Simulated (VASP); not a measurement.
# Ga3Ir2 (Pm-3m) in VASP: notebook

The runs below take Ga3Ir2 through single point, relaxation of cell and atoms, with PBE.

All numbers are computed with VASP 6.6.1; they aren't measurements. Logs are shortened: lines on timing, memory, paths and dates and some standing lists are left out, and cuts for length are marked.

### Step 1. The cell of the first run

The structure is cubic, space group Pm-3m (No. 221). Conventional cell: a = 4.507 Å, b = 4.507 Å, c = 4.507 Å, α = 90.00°, β = 90.00°, γ = 90.00°. Within 3.0 Å of Ga (site symmetry 4/mmm) lie 2 Ir at 2.25 Å. Ir (site symmetry m-3m) has 6 Ga at 2.25 Å within 3.0 Å. Within 4.2 Å of Ir (site symmetry m-3m) lie 12 Ga at 3.19 Å and 8 Ir at 3.90 Å.

The cell was generated, and may not be a known phase.

### Step 2. Single point, PBE

The input, INCAR:

```
SYSTEM = Ga3Ir2
ALGO = Normal ; EDIFF = 1E-7
ENCUT = 520 ; GGA = PE
ISIF = 2 ; ISMEAR = 0
LASPH = .TRUE. ; LCHARG = .FALSE.
LREAL = .FALSE. ; LWAVE = .FALSE.
NBANDS = 36 ; NELM = 80
PREC = Accurate ; SIGMA = 0.1
```

The input, KPOINTS:

```
k-points
0
G
  4 4 4
  0 0 0
```

The input, POSCAR:

```
Ga3Ir2
1.0
    4.5069662100      0.0000000000      0.0000000000
    0.0000000000      4.5069662100      0.0000000000
    0.0000000000      0.0000000000      4.5069662100
Ga Ir
3 2
Direct
    0.5000000000      0.0000000000      0.0000000000
    0.0000000000      0.5000000000      0.0000000000
    0.0000000000      0.0000000000      0.5000000000
    0.0000000000      0.0000000000      0.0000000000
    0.5000000000      0.5000000000      0.5000000000
```

Potentials or basis: VASP PAW PBE potentials, release 64 (Ga_d, Ir).

Launch:

```sh
cat potpaw_PBE.64/Ga_d/POTCAR potpaw_PBE.64/Ir/POTCAR > POTCAR
mpirun -np 1 vasp_std > vasp.out
```

OUTCAR:

```text
SYSTEM = Ga3Ir2
   EDIFF = 1E-7
   ENCUT = 520
   GGA = PE
   ISIF = 2
   ISMEAR = 0
   LASPH = .TRUE.
   LREAL = .FALSE.
   NELM = 80
   PREC = Accurate

 ion  position               nearest neighbor table
   1  0.500  0.000  0.000-   4 2.25   4 2.25
   2  0.000  0.500  0.000-   4 2.25   4 2.25
   3  0.000  0.000  0.500-   4 2.25   4 2.25
   4  0.000  0.000  0.000-   1 2.25   2 2.25   3 2.25   3 2.25   2 2.25   1 2.25
   5  0.500  0.500  0.500-

  LATTYP: Found a simple cubic cell.
 ALAT       =     4.5069662100

  Lattice vectors:

 A1 = (   4.5069662100,   0.0000000000,   0.0000000000)
 A2 = (   0.0000000000,   4.5069662100,   0.0000000000)
 A3 = (   0.0000000000,   0.0000000000,   4.5069662100)

Analysis of symmetry for initial positions (statically):
=====================================================================
 Subroutine PRICEL returns:
 Original cell was already a primitive cell.

 Routine SETGRP: Setting up the symmetry group for a
 simple cubic supercell.

 Subroutine GETGRP returns: Found 48 space group operations
 (whereof 48 operations were pure point group operations)
 out of a pool of 48 trial point group operations.

The static configuration has the point symmetry O_h .

Analysis of symmetry for dynamics (positions and initial velocities):
=====================================================================
 Subroutine PRICEL returns:
 Original cell was already a primitive cell.

 Routine SETGRP: Setting up the symmetry group for a
 simple cubic supercell.

 Subroutine GETGRP returns: Found 48 space group operations
 (whereof 48 operations were pure point group operations)
 out of a pool of 48 trial point group operations.

The dynamic configuration has the point symmetry O_h .

 Subroutine INISYM returns: Found 48 space group operations
 (whereof 48 operations are pure point group operations),
 and found     1 'primitive' translations

----------------------------------------------------------------------------------------

                                     Primitive cell

  volume of cell :      91.5489

  direct lattice vectors                    reciprocal lattice vectors
     4.506966210  0.000000000  0.000000000     0.221878744  0.000000000  0.000000000
     0.000000000  4.506966210  0.000000000     0.000000000  0.221878744  0.000000000
     0.000000000  0.000000000  4.506966210     0.000000000  0.000000000  0.221878744

  length of vectors
     4.506966210  4.506966210  4.506966210     0.221878744  0.221878744  0.221878744

  position of ions in fractional coordinates (direct lattice)
     0.500000000  0.000000000  0.000000000
     0.000000000  0.500000000  0.000000000
     0.000000000  0.000000000  0.500000000
     0.000000000  0.000000000  0.000000000
     0.500000000  0.500000000  0.500000000

  ion indices of the primitive-cell ions
   primitive index   ion index
                 1           1
                 2           2
                 3           3
                 4           4
                 5           5

----------------------------------------------------------------------------------------

 KPOINTS: k-points

Automatic generation of k-mesh.
 Grid dimensions read from file:
 generate k-points for:    4    4    4

 Generating k-lattice:

  Cartesian coordinates                     Fractional coordinates (reciprocal lattice)
     0.055469686  0.000000000  0.000000000     0.250000000  0.000000000  0.000000000
     0.000000000  0.055469686  0.000000000     0.000000000  0.250000000  0.000000000
     0.000000000  0.000000000  0.055469686     0.000000000  0.000000000  0.250000000

  Length of vectors
     0.055469686  0.055469686  0.055469686

  Shift w.r.t. Gamma in fractional coordinates (k-lattice)
     0.000000000  0.000000000  0.000000000

 Subroutine IBZKPT returns following result:
 ===========================================

 Found     10 irreducible k-points:

 Following reciprocal coordinates:
            Coordinates               Weight
  0.000000  0.000000  0.000000      1.000000
  0.250000  0.000000  0.000000      6.000000
  0.500000  0.000000  0.000000      3.000000
  0.250000  0.250000  0.000000     12.000000
  0.500000  0.250000  0.000000     12.000000
  0.500000  0.500000  0.000000      3.000000
  0.250000  0.250000  0.250000      8.000000
  0.500000  0.250000  0.250000     12.000000
  0.500000  0.500000  0.250000      6.000000
  0.500000  0.500000  0.500000      1.000000
   k-points           NKPTS =     10   k-points in BZ     NKDIM =     10   number of bands    NBANDS=     36
   number of dos      NEDOS =    301   number of ions     NIONS =      5
   total plane-waves  NPLWV =  46656
   dimension x,y,z NGX =    36 NGY =   36 NGZ =   36
   dimension x,y,z NGXF=    72 NGYF=   72 NGZF=   72
   ions per type =               3   2
   NGX,Y,Z   is equivalent  to a cutoff of  13.28, 13.28, 13.28 a.u.
   NGXF,Y,Z  is equivalent  to a cutoff of  26.56, 26.56, 26.56 a.u.
 SYSTEM =  Ga3Ir2
   PREC   = accura    normal or accurate (medium, high low for compatibility)
   ISTART =      0    job   : 0-new  1-cont  2-samecut
   ICHARG =      2    charge: 1-file 2-atom 10-const
   ISPIN  =      1    spin polarized calculation?
   LNONCOLLINEAR =      F non collinear calculations
   LSORBIT =      F    spin-orbit coupling
   LASPH  =      T    aspherical Exc in radial PAW
   ENCUT  =  520.0 eV  38.22 Ry    6.18 a.u.   8.38  8.38  8.38*2*pi/ulx,y,z
   NELM   =     80;   NELMIN=  2; NELMDL= -5     # of ELM steps
   EDIFF  = 0.1E-06   stopping-criterion for ELM
   LREAL  =      F    real-space projection
   EDIFFG = 0.1E-05   stopping-criterion for IOM
   NSW    =      0    number of steps for IOM
   IBRION =     -1    ionic relax: 0-MD 1-quasi-New 2-CG
   NFREE  =      0    steps in history (QN), initial steepest desc. (CG)
   ISIF   =      2    stress and relaxation
   ISYM   =      2    0-nonsym 1-usesym 2-fastsym
   POTIM  = 0.5000    time-step for ionic-motion
   TEBEG  =    0.0;   TEEND  =   0.0 temperature during run
   PSTRESS=    0.0 pullay stress
   NELECT =      57.0000    total number of electrons
   NUPDOWN=      -1.0000    fix difference up-down
   EMIN   =  10.00;   EMAX   =-10.00  energy-range for DOS
   EFERMI =   0.00;   METHOD = LEGACY
   ISMEAR =     0;   SIGMA  =   0.10  broadening in eV -4-tet -1-fermi 0-gaus
   EFERMI_NEDOS =   21; number of points for ismear=-14 and -15
   IALGO  =     38    algorithm
   IMIX   =      4    mixing-type and parameters
     AMIX     =   0.40;   BMIX     =  1.00
     AMIX_MAG =   1.60;   BMIX_MAG =  1.00
  volume/ion in A,a.u.               =      18.31       123.56
  Fermi-wavevector in a.u.,A,eV,Ry     =   1.397919  2.641685 26.588217  1.954179
  Thomas-Fermi vector in A             =   2.521128
   LORBIT       =      0    0 simple, 1 ext, 2 COOP (PROOUT), +10 PAW based schemes
   GGA     = PE    functional components
   LHFCALC =     F    Hartree Fock is set to
   AEXX    =    0.0000 exact exchange contribution
   IVDW    =     0    specifies the selected vdW correction
   LEPSILON=     F    determine dielectric tensor
   LRPA    =     F    only Hartree local field effects (RPA)
 non-spin polarized calculation
 Gauss-broadening in eV      SIGMA  =   0.10
  energy-cutoff  :      520.00
  volume of cell :       91.55
 maximum number of plane-waves:      2517
 NGX is ok and might be reduce to    36

 number of electron      57.0000023 magnetization

 Free energy of the ion-electron system (eV)
  ---------------------------------------------------
  ext. energy  EPLUGINS =         0.00000000
  ---------------------------------------------------
  free energy    TOTEN  =       -23.24923115 eV

  energy without entropy =      -23.24661681  energy(sigma->0) =      -23.24792398

 E-fermi :   5.6985     XC(G=0): -11.4624

 val. band max:        5.5421283631   @ k =   0.2500   0.2500   0.2500
 cond. band min:       5.7780687707   @ k =   0.0000   0.0000   0.0000
 fundamental gap:      0.2359404075
 Fermi energy:         5.6985379764

 k-point     1 :       0.0000    0.0000    0.0000
  band No.  band energies     occupation
      1      -9.4678      2.00000
      2      -9.4410      2.00000
      3      -9.4410      2.00000
      4      -9.3238      2.00000
      5      -9.3238      2.00000
      6      -9.3238      2.00000
[... 28 lines left out ...]
     35       9.6971      0.00000
     36      11.3691      0.00000

 k-point     2 :       0.2500    0.0000    0.0000
  band No.  band energies     occupation
      1      -9.4586      2.00000
      2      -9.4398      2.00000
      3      -9.3189      2.00000
      4      -9.3166      2.00000
      5      -9.2693      2.00000
      6      -9.2693      2.00000
[... 28 lines left out ...]
     35       9.9127      0.00000
     36      10.8677      0.00000

 k-point     3 :       0.5000    0.0000    0.0000
  band No.  band energies     occupation
      1      -9.4573      2.00000
      2      -9.4385      2.00000
      3      -9.3138      2.00000
      4      -9.1825      2.00000
      5      -9.1733      2.00000
      6      -9.1733      2.00000
[... 28 lines left out ...]
     35       9.8644      0.00000
     36      12.0623      0.00000
[... 196 lines left out ...]
 k-point     9 :       0.5000    0.5000    0.2500
  band No.  band energies     occupation
      1      -9.3179      2.00000
      2      -9.1988      2.00000
      3      -9.1988      2.00000
      4      -9.1493      2.00000
      5      -9.1493      2.00000
      6      -9.1454      2.00000
[... 28 lines left out ...]
     35      12.3033      0.00000
     36      13.9022      0.00000

 k-point    10 :       0.5000    0.5000    0.5000
  band No.  band energies     occupation
      1      -9.2028      2.00000
      2      -9.2028      2.00000
      3      -9.2028      2.00000
      4      -9.1441      2.00000
      5      -9.1441      2.00000
      6      -9.1441      2.00000
[... 28 lines left out ...]
     35      13.8872      0.00000
     36      13.8872      0.00000

------------------------ aborting loop because EDIFF is reached ----------------------------------------

  FORCE on cell =-STRESS in cart. coord.  units (eV):
  Direction    XX          YY          ZZ          XY          YZ          ZX
  --------------------------------------------------------------------------------------
  -------------------------------------------------------------------------------------
  Total        8.5085389      8.5085389      8.5085389     -0.0000000     -0.0000000     -0.0000000
  in kB      148.9061601    148.9061601    148.9061601     -0.0000000     -0.0000000     -0.0000000
  external PRESSURE =     148.9061601 kB  Pullay stress =       0.0000000 kB

 VOLUME and BASIS-vectors are now :
 -----------------------------------------------------------------------------
  energy-cutoff  :      520.00
  volume of cell :       91.55
      direct lattice vectors                 reciprocal lattice vectors
     4.506966210  0.000000000  0.000000000     0.221878744  0.000000000  0.000000000
     0.000000000  4.506966210  0.000000000     0.000000000  0.221878744  0.000000000
     0.000000000  0.000000000  4.506966210     0.000000000  0.000000000  0.221878744

 POSITION                                       TOTAL-FORCE (eV/Angst)
 -----------------------------------------------------------------------------------
      2.25348      0.00000      0.00000         0.000000      0.000000      0.000000
      0.00000      2.25348      0.00000         0.000000      0.000000      0.000000
      0.00000      0.00000      2.25348         0.000000      0.000000      0.000000
      0.00000      0.00000      0.00000         0.000000      0.000000      0.000000
      2.25348      2.25348      2.25348         0.000000      0.000000      0.000000
 -----------------------------------------------------------------------------------
    total drift:                                0.000000      0.000000     -0.000000

  FREE ENERGIE OF THE ION-ELECTRON SYSTEM (eV)
  ---------------------------------------------------
  free  energy   TOTEN  =       -23.2492311512 eV

  energy  without entropy=      -23.2466168080  energy(sigma->0) =      -23.24792398
```

Run time: 44 s. Hardware: 1 thread of Intel Xeon Platinum 8375C at 2.90GHz (Ice Lake), shared host; peak memory 0.21 GiB.

Results:

| Property | Result |
| --- | --- |
| Free energy | -23.2492 eV |
| Pressure | 14.9 GPa |
| Band gap on the k mesh | zero (an odd number of electrons rules out a gap without spin polarisation) |

Caveat: the cell stands under pressure; spin-orbit coupling is left out, which moves the levels of the heavy elements.

(Continued in part 2 of 2.)

The gap in the log of VASP goes by the Fermi energy; the results here count the filled bands.